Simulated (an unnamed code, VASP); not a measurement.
# Ag in VASP and in the unnamed code

```
CELL_PARAMETERS angstrom
0.00000 2.06750 2.06750
2.06750 0.00000 2.06750
2.06750 2.06750 0.00000
ATOMIC_POSITIONS crystal
Ag 0.00000 0.00000 0.00000
```

Alike in both runs: task relaxation of cell and atoms; functional LDA; k mesh 8 × 8 × 8; occupations gaussian, width 0.1 eV; no spin polarisation.

|  | VASP | unnamed code |
| --- | --- | --- |
| version | VASP 6.6.1 | unnamed code |
| potentials or method | VASP PAW LDA potentials, release 64 (Ag), cutoff 600 eV | scalar-relativistic, plane waves, PAW |
| valence electrons in the cell | 11 | 19 |

```tsv
	VASP	unnamed code	unnamed code less VASP
gap on the k mesh at the Fermi level, each at its own relaxed structure (eV)	none	none	-
relaxed volume (Å³/atom)	16.13	16.11	-0.024
relaxed cell length with the largest relative difference (Å)	2.836	2.835	-0.0014
```

LDA's correlation is that of Perdew and Zunger in VASP and of Perdew and Wang (1992) in the unnamed code. A gap of «none» marks a metal or a gap that the smearing closes. VASP's potentials hold 11 valence electrons a cell and the unnamed code's 19, so a difference there can come from the potentials and not from the codes.

Run times:

|  | VASP | unnamed code |
| --- | --- | --- |
| wall time | not given | 1.2 s |
| run on | 1 core | 4 threads |
| processor | Intel Xeon 8259CL | Intel Xeon Platinum 8488C (Sapphire Rapids) |
| launch command | `mpirun -np 1 vasp_std > vasp.out` | `dft run input.yaml --threads 4 --pin off --max-ram 10240MiB --backend cpu --events-out ev --progress --plain --runs-dir out` |

Each run was timed once on a host shared with other jobs, which can slow it. The unnamed code's time covers its whole relaxation, of 5 steps. The unnamed code was a development build.
